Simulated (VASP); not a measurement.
# Li4Zr3O in VASP: notebook, part 2 of 2

VASP 6.6.1. Earlier steps stand in the parts before.

## (5) Single point, PBE

This run uses another cell than the first one, of 19.74 Å³/atom.

Contents of INCAR:

```
SYSTEM = Li4Zr3O
PREC     = Accurate       ! precision mode
ENCUT    = 520            ! plane-wave cutoff, eV
EDIFF    = 1E-7           ! SCF threshold, eV
ISMEAR   = 0              ! smearing method
SIGMA    = 0.1            ! smearing width, eV
LREAL    = .False.        ! projectors in reciprocal space
LASPH    = .True.         ! aspherical terms in the spheres
NELM     = 100            ! most SCF steps
ALGO     = Normal         ! electronic algorithm
ISIF     = 2              ! what is computed and relaxed
LWAVE    = .False.        ! write WAVECAR
LCHARG   = .True.         ! write CHGCAR
GGA      = PE             ! functional
LELF     = .True.         ! ELF
LVHAR    = .True.       
NBANDS   = 37             ! bands
```

Contents of KPOINTS:

```
Automatic mesh
0
Gamma
  12 12 2
  0 0 0
```

Contents of POSCAR:

```
Li4Zr3O
1.0
    3.2067654281      0.0000000000      0.0000000000
   -1.6033827141      2.7771403247      0.0000000000
    0.0000000000      0.0000000000     17.7348641449
Li Zr O
4 3 1
Direct
    0.0000000000      0.0000000000      0.8536495436
    0.6666666667      0.3333333333      0.4428114014
    0.3333333333      0.6666666667      0.5818704002
    0.6666666667      0.3333333333      0.7152477429
    0.3333333333      0.6666666667      0.9958248656
    0.6666666667      0.3333333333      0.1495219357
    0.3333333333      0.6666666667      0.2930179766
    0.0000000000      0.0000000000      0.0750561340
```

Potentials or basis: VASP PAW PBE potentials, release 64 (Li_sv, Zr_sv, O).

Command:

```
cat potpaw_PBE.64/Li_sv/POTCAR potpaw_PBE.64/Zr_sv/POTCAR potpaw_PBE.64/O/POTCAR > POTCAR
mpirun -np 1 vasp_std > vasp.out
```

OUTCAR:

```text
SYSTEM = Li4Zr3O
   PREC = Accurate
   ENCUT = 520
   EDIFF = 1E-7
   ISMEAR = 0
   LREAL = .False.
   LASPH = .True.
   NELM = 100
   ISIF = 2
   GGA = PE

 ion  position               nearest neighbor table
   1  0.000  0.000  0.854-   5 3.13   5 3.13   5 3.13
   2  0.667  0.333  0.443-   7 3.24   7 3.24   7 3.24
   3  0.333  0.667  0.582-
   4  0.667  0.333  0.715-
   5  0.333  0.667  0.996-   8 2.32   8 2.32   8 2.32   1 3.13   1 3.13   1 3.13   6 3.30   6 3.30
                             6 3.30
   6  0.667  0.333  0.150-   8 2.27   8 2.27   8 2.27   7 3.15   7 3.15   7 3.15   5 3.30   5 3.30
                             5 3.30
   7  0.333  0.667  0.293-   6 3.15   6 3.15   6 3.15   2 3.24   2 3.24   2 3.24
   8  0.000  0.000  0.075-   6 2.27   6 2.27   6 2.27   5 2.32   5 2.32   5 2.32

  LATTYP: Found a hexagonal cell.
 ALAT       =     3.2067654281
 C/A-ratio  =     5.5304525830

  Lattice vectors:

 A1 = (   3.2067654281,   0.0000000000,   0.0000000000)
 A2 = (  -1.6033827141,   2.7771403247,   0.0000000000)
 A3 = (   0.0000000000,   0.0000000000,  17.7348641449)

Analysis of symmetry for initial positions (statically):
=====================================================================
 Subroutine PRICEL returns:
 Original cell was already a primitive cell.

 Routine SETGRP: Setting up the symmetry group for a
 hexagonal supercell.

 Subroutine GETGRP returns: Found  6 space group operations
 (whereof  6 operations were pure point group operations)
 out of a pool of 24 trial point group operations.

The static configuration has the point symmetry C_3v.

Analysis of symmetry for dynamics (positions and initial velocities):
=====================================================================
 Subroutine PRICEL returns:
 Original cell was already a primitive cell.

 Routine SETGRP: Setting up the symmetry group for a
 hexagonal supercell.

 Subroutine GETGRP returns: Found  6 space group operations
 (whereof  6 operations were pure point group operations)
[... 140 lines left out ...]
   LHFCALC =     F    Hartree Fock is set to
   AEXX    =    0.0000 exact exchange contribution
   IVDW    =     0    specifies the selected vdW correction
   LEPSILON=     F    determine dielectric tensor
   LRPA    =     F    only Hartree local field effects (RPA)
 non-spin polarized calculation
 Gauss-broadening in eV      SIGMA  =   0.10
  energy-cutoff  :      520.00
  volume of cell :      157.94
 maximum number of plane-waves:      4302
 NGX is ok and might be reduce to    24
   NGX = 11   NGY = 11   NGZ = 65

 number of electron      54.0000043 magnetization

 Free energy of the ion-electron system (eV)
  ---------------------------------------------------
  ext. energy  EPLUGINS =         0.00000000
  ---------------------------------------------------
  free energy    TOTEN  =       -42.51393738 eV

  energy without entropy =      -42.48884397  energy(sigma->0) =      -42.50139068

 E-fermi :   4.5796     XC(G=0):  -8.9975

 val. band max:        4.5592415101   @ k =   0.4167   0.0000   0.0000
 cond. band min:       4.5816561867   @ k =   0.4167   0.0000   0.5000
 fundamental gap:      0.0224146765
 Fermi energy:         4.5796127690

 k-point     1 :       0.0000    0.0000    0.0000
  band No.  band energies     occupation
      1     -44.6576      2.00000
      2     -44.5497      2.00000
      3     -44.1138      2.00000
      4     -42.0417      2.00000
      5     -42.0116      2.00000
      6     -41.7654      2.00000
[... 949 lines left out ...]
     36       7.9302      0.00000
     37       8.0242      0.00000

 [... further k-points ...]

------------------------ aborting loop because EDIFF is reached ----------------------------------------

  FORCE on cell =-STRESS in cart. coord.  units (eV):
  Direction    XX          YY          ZZ          XY          YZ          ZX
  --------------------------------------------------------------------------------------
  -------------------------------------------------------------------------------------
  Total        0.0255050      0.0255050      0.0453483     -0.0000000     -0.0000000     -0.0000000
  in kB        0.2587275      0.2587275      0.4600224     -0.0000000     -0.0000000     -0.0000000
  external PRESSURE =       0.3258258 kB  Pullay stress =       0.0000000 kB

 VOLUME and BASIS-vectors are now :
 -----------------------------------------------------------------------------
  energy-cutoff  :      520.00
  volume of cell :      157.94
      direct lattice vectors                 reciprocal lattice vectors
     3.206765428  0.000000000  0.000000000     0.311840708  0.180041316  0.000000000
    -1.603382714  2.777140325  0.000000000     0.000000000  0.360082633  0.000000000
     0.000000000  0.000000000 17.734864145     0.000000000  0.000000000  0.056386110

 POSITION                                       TOTAL-FORCE (eV/Angst)
 -----------------------------------------------------------------------------------
      0.00000      0.00000     15.13936         0.000000     -0.000000      0.001678
      1.60338      0.92571      7.85320         0.000000     -0.000000      0.000863
     -0.00000      1.85143     10.31939        -0.000000     -0.000000     -0.000854
      1.60338      0.92571     12.68482         0.000000      0.000000     -0.000435
     -0.00000      1.85143     17.66082        -0.000000     -0.000000     -0.021136
      1.60338      0.92571      2.65175         0.000000     -0.000000      0.022873
     -0.00000      1.85143      5.19663         0.000000     -0.000000      0.001411
      0.00000      0.00000      1.33111         0.000000     -0.000000     -0.004401
 -----------------------------------------------------------------------------------
    total drift:                                0.000000     -0.000000     -0.000203

  FREE ENERGIE OF THE ION-ELECTRON SYSTEM (eV)
  ---------------------------------------------------
  free  energy   TOTEN  =       -42.5139373839 eV

  energy  without entropy=      -42.4888439671  energy(sigma->0) =      -42.50139068
```

stdout:

```text
POSCAR found type information on POSCAR LiZrO
 POSCAR found :  3 types and       8 ions
 scaLAPACK will be used
 LDA part: xc-table for (Slater+PW92), standard interpolation
 POSCAR, INCAR and KPOINTS ok, starting setup
 FFT: planning ... GRIDC
 FFT: planning ... GRID_SOFT
 FFT: planning ... GRID
 WAVECAR not read
 entering main loop
```

It took 7.6 min on 1 thread of Intel Xeon 8259CL, shared host; peak memory 0.38 GiB.

What came out:

```yaml
Free_energy: -42.5139 eV
Largest_force: 0.023 eV/Å
Band_gap_on_the_k_mesh: zero (bands 27 and 28 overlap by 0.64 eV)
```

Forces on the atoms (eV/Å):
```
Li   0.000  0.000  0.002
Li   0.000  0.000  0.001
Li   0.000  0.000 -0.001
Li   0.000  0.000  0.000
Zr   0.000  0.000 -0.021
Zr   0.000  0.000  0.023
Zr   0.000  0.000  0.001
O    0.000  0.000 -0.004
```

Levels at points of the mesh, in eV from the Fermi level:
```csv
k point,band 23,band 24,band 25,band 26,band 27,band 28,band 29,band 30,band 31,band 32
"(0.00, 0.00, 0.00)",-2.97,-2.18,-1.64,-0.95,-0.42,0.27,0.61,0.61,0.71,1.22
"(0.50, 0.00, 0.00)",-1.53,-0.67,-0.40,0.02,0.11,0.61,0.73,0.99,1.32,1.79
"(0.00, 0.00, 0.50)",-2.83,-2.35,-1.58,-0.88,-0.39,0.12,0.61,0.61,0.76,1.22
"(0.50, 0.00, 0.50)",-1.53,-0.67,-0.38,-0.06,0.23,0.44,0.84,1.06,1.24,1.79
```

Caveat: the cutoff is under 1.25 times the usual one of these potentials, so pressure, stress and relaxed cells hold a basis-set (Pulay) error.

## (6) Single point, PBE

This run uses another cell than the first one, of 19.74 Å³/atom.

Contents of INCAR:

```
SYSTEM = Li4Zr3O
PREC = Accurate
ENCUT = 520
EDIFF = 1E-6
ISMEAR = 0
SIGMA = 0.2
LREAL = .False.
LASPH = .True.
NELM = 100
ALGO = Normal
ISIF = 2
LWAVE = .False.
LCHARG = .False.
GGA = PE
NBANDS = 37
```

Contents of KPOINTS:

```
Automatic mesh
0
Gamma
  6 6 2
  0 0 0
```

Contents of POSCAR:

```
Li4Zr3O
1.0
    3.2109315990      0.0001745484      0.0002699213
   -1.6053194487      2.7798353097     -0.0007643077
    0.0014475559     -0.0042926817     17.6896170317
Li Zr O
4 3 1
Direct
    0.0004423165     -0.0004391752      0.8530554040
    0.6660858802      0.3337002488      0.4431106267
    0.3314731244      0.6662491241      0.5819703762
    0.6657839065      0.3329074139      0.7151370242
    0.3340707885      0.6666155205      0.9958112519
    0.6674863462      0.3338011198      0.1493196649
    0.3338731640      0.6669228307      0.2938057804
    0.0007844736      1.0002429176      0.0747898718
```

Potentials or basis: VASP PAW PBE potentials, release 64 (Li_sv, Zr_sv, O).

Command:

```
cat potpaw_PBE.64/Li_sv/POTCAR potpaw_PBE.64/Zr_sv/POTCAR potpaw_PBE.64/O/POTCAR > POTCAR
mpirun -np 1 vasp_std > vasp.out
```

OUTCAR:

```text
SYSTEM = Li4Zr3O
   PREC = Accurate
   ENCUT = 520
   EDIFF = 1E-6
   ISMEAR = 0
   LREAL = .False.
   LASPH = .True.
   NELM = 100
   ISIF = 2
   GGA = PE

 ion  position               nearest neighbor table
   1  0.000  1.000  0.853-   5 3.13   5 3.13   5 3.13
   2  0.666  0.334  0.443-   7 3.23   7 3.23   7 3.23
   3  0.331  0.666  0.582-
   4  0.666  0.333  0.715-
   5  0.334  0.667  0.996-   8 2.32   8 2.32   8 2.32   1 3.13   1 3.13   1 3.13   6 3.29   6 3.29
                             6 3.29
   6  0.667  0.334  0.149-   8 2.27   8 2.27   8 2.27   7 3.16   7 3.16   7 3.16   5 3.29   5 3.29
                             5 3.29
[... 1178 lines left out ...]
  Total       -0.0319709     -0.0167650     -0.0248086     -0.0013701      0.0078276     -0.0008373
  in kB       -0.3244016     -0.1701103     -0.2517276     -0.0139025      0.0794250     -0.0084959
  external PRESSURE =      -0.2487465 kB  Pullay stress =       0.0000000 kB

 VOLUME and BASIS-vectors are now :
 -----------------------------------------------------------------------------
  energy-cutoff  :      520.00
  volume of cell :      157.90
      direct lattice vectors                 reciprocal lattice vectors
     3.210931599  0.000174548  0.000269921     0.311426317  0.179844733  0.000018158
    -1.605319449  2.779835310 -0.000764308    -0.000019562  0.359722268  0.000087294
     0.001447556 -0.004292682 17.689617032    -0.000004753  0.000012798  0.056530340

 POSITION                                       TOTAL-FORCE (eV/Angst)
 -----------------------------------------------------------------------------------
     -1.60196      2.77495     15.08946        -0.000595     -0.000061      0.000925
      1.60370      0.92585      7.83838         0.000508     -0.000023      0.002174
     -0.00436      1.84962     10.29441         0.000988      0.000097     -0.001572
      1.60440      0.92247     12.65043         0.000278      0.000029      0.001184
      0.00399      1.84886     17.61510        -0.000590      0.000646     -0.026722
      1.60761      0.92739      2.64133        -0.000161     -0.000708      0.049848
      0.00185      1.85273      5.19689        -0.000658      0.000911     -0.006700
      0.00224      0.00035      1.32300         0.000230     -0.000892     -0.019137
 -----------------------------------------------------------------------------------
    total drift:                                0.000376      0.000131     -0.000831

  FREE ENERGIE OF THE ION-ELECTRON SYSTEM (eV)
  ---------------------------------------------------
  free  energy   TOTEN  =       -42.5353944697 eV

  energy  without entropy=      -42.4229257088  energy(sigma->0) =      -42.47916009
```

OSZICAR:

```text
N       E                     dE             d eps       ncg     rms          rms(c)
DAV:   1     0.553364062546E+03    0.55336E+03   -0.26129E+04  2960   0.148E+03
DAV:   2     0.198257227069E+02   -0.53354E+03   -0.51624E+03  3204   0.431E+02
DAV:   3    -0.373759098688E+02   -0.57202E+02   -0.56063E+02  4527   0.108E+02
DAV:   4    -0.449598493611E+02   -0.75839E+01   -0.75265E+01  4768   0.393E+01
DAV:   5    -0.457712157426E+02   -0.81137E+00   -0.81100E+00  4472   0.941E+00    0.215E+01
DAV:   6    -0.433200124245E+02    0.24512E+01   -0.19504E+01  4036   0.181E+01    0.982E+00
DAV:   7    -0.463784090218E+02   -0.30584E+01   -0.48014E+01  3846   0.991E+00    0.691E+00
DAV:   8    -0.430281735309E+02    0.33502E+01   -0.34859E+01  3984   0.997E+00    0.434E+00
DAV:   9    -0.435173201869E+02   -0.48915E+00   -0.16288E+01  4176   0.768E+00    0.428E+00
DAV:  10    -0.425759773958E+02    0.94134E+00   -0.79790E+00  4102   0.418E+00    0.141E+00
DAV:  11    -0.425381834148E+02    0.37794E-01   -0.32599E-01  4099   0.282E+00    0.824E-01
DAV:  12    -0.425380016848E+02    0.18173E-03   -0.80647E-02  3840   0.959E-01    0.309E-01
DAV:  13    -0.425354164717E+02    0.25852E-02   -0.21121E-02  4360   0.434E-01    0.836E-02
DAV:  14    -0.425353903434E+02    0.26128E-04   -0.12667E-03  4196   0.130E-01    0.478E-02
DAV:  15    -0.425353891562E+02    0.11872E-05   -0.15159E-04  4048   0.502E-02    0.210E-02
DAV:  16    -0.425353940422E+02   -0.48860E-05   -0.30451E-05  4355   0.218E-02    0.606E-03
DAV:  17    -0.425353944697E+02   -0.42751E-06   -0.76828E-06  2992   0.740E-03
   1 F= -.42535394E+02 E0= -.42479160E+02  d E =-.112469E+00
```

stdout:

```text
POSCAR found type information on POSCAR LiZrO
 POSCAR found :  3 types and       8 ions
 scaLAPACK will be used
 LDA part: xc-table for (Slater+PW92), standard interpolation
 POSCAR, INCAR and KPOINTS ok, starting setup
 FFT: planning ... GRIDC
 FFT: planning ... GRID_SOFT
 FFT: planning ... GRID
 WAVECAR not read
 entering main loop
```

It took 8.1 min on 1 thread of Intel Xeon 8259CL, shared host; peak memory 0.39 GiB.

What came out:

```
Free energy            : -42.5354 eV
Largest force          : 0.050 eV/Å
Band gap on the k mesh : zero (bands 27 and 28 overlap by 0.51 eV)
```

Forces on the atoms (eV/Å):
```
Li  -0.001  0.000  0.001
Li   0.001  0.000  0.002
Li   0.001  0.000 -0.002
Li   0.000  0.000  0.001
Zr  -0.001  0.001 -0.027
Zr   0.000 -0.001  0.050
Zr  -0.001  0.001 -0.007
O    0.000 -0.001 -0.019
```

Levels at points of the mesh, in eV from the Fermi level:
| k point | band 23 | band 24 | band 25 | band 26 | band 27 | band 28 | band 29 | band 30 | band 31 | band 32 |
| --- | --- | --- | --- | --- | --- | --- | --- | --- | --- | --- |
| (0.00, 0.00, 0.00) | -2.95 | -2.15 | -1.61 | -0.92 | -0.40 | 0.33 | 0.60 | 0.60 | 0.71 | 1.21 |
| (0.50, 0.00, 0.00) | -1.52 | -0.66 | -0.39 | 0.03 | 0.12 | 0.63 | 0.74 | 1.01 | 1.32 | 1.80 |
| (0.00, 0.50, 0.00) | -1.52 | -0.65 | -0.39 | 0.04 | 0.12 | 0.63 | 0.75 | 1.01 | 1.33 | 1.80 |
| (0.50, 0.50, 0.00) | -1.52 | -0.66 | -0.39 | 0.04 | 0.12 | 0.63 | 0.74 | 1.01 | 1.33 | 1.80 |
| (0.00, 0.00, 0.50) | -2.80 | -2.32 | -1.55 | -0.86 | -0.35 | 0.16 | 0.60 | 0.60 | 0.76 | 1.21 |
| (0.50, 0.00, 0.50) | -1.52 | -0.66 | -0.37 | -0.04 | 0.25 | 0.45 | 0.85 | 1.07 | 1.25 | 1.80 |
| (0.00, 0.50, 0.50) | -1.52 | -0.66 | -0.37 | -0.04 | 0.25 | 0.45 | 0.86 | 1.07 | 1.25 | 1.80 |
| (0.50, 0.50, 0.50) | -1.52 | -0.66 | -0.37 | -0.04 | 0.25 | 0.45 | 0.86 | 1.08 | 1.25 | 1.80 |

Caveat: the k points lie up to 0.38 Å⁻¹ apart, too coarse for converged energies and pressures of a metal; the cutoff is under 1.25 times the usual one of these potentials, so pressure, stress and relaxed cells hold a basis-set (Pulay) error.

## (7) The runs side by side

```tsv
task	cell	k mesh	cutoff (eV)	smearing	gap on the mesh (eV)	largest force (eV/Å)
single point	a = 3.212, b = 3.212, c = 17.575 Å, angles 90.0, 90.0, 120.0°, 8 atoms, atomic positions A	6 × 6 × 1	520	gaussian 0.2 eV	none	0.10
single point	a = 3.207, b = 3.207, c = 17.735 Å, angles 90.0, 90.0, 120.0°, 8 atoms, atomic positions B	6 × 6 × 2	520	gaussian 0.2 eV	none	0.06
relaxation of cell and atoms	relaxed from a = 3.055, b = 3.055, c = 16.706 Å, angles 90.0, 90.0, 120.0°, 8 atoms, atomic positions C	6 × 6 × 1	600	gaussian 0.2 eV	none	0.06
single point	a = 3.207, b = 3.207, c = 17.735 Å, angles 90.0, 90.0, 120.0°, 8 atoms, atomic positions B	12 × 12 × 2	520	gaussian 0.1 eV	none	0.02
single point	a = 3.211, b = 3.210, c = 17.690 Å, angles 90.0, 90.0, 120.0°, 8 atoms, atomic positions D	6 × 6 × 2	520	gaussian 0.2 eV	none	0.05
```

Alike in all rows: level PBE; potentials or basis VASP PAW PBE potentials, release 64 (Li_sv, Zr_sv, O); no spin polarisation.

Caveats: some runs use coarse meshes; the cutoff is under 1.25 times the usual one of these potentials, so pressure, stress and relaxed cells hold a basis-set (Pulay) error; the volume moved by over 15 % at a fixed basis, so the end points are rough (at least some runs); the relaxation stopped at a loose force limit of 0.08 eV/Å, so its end isn't a converged minimum (at least some runs).

Absolute energies hang on the potentials; compare differences alone.
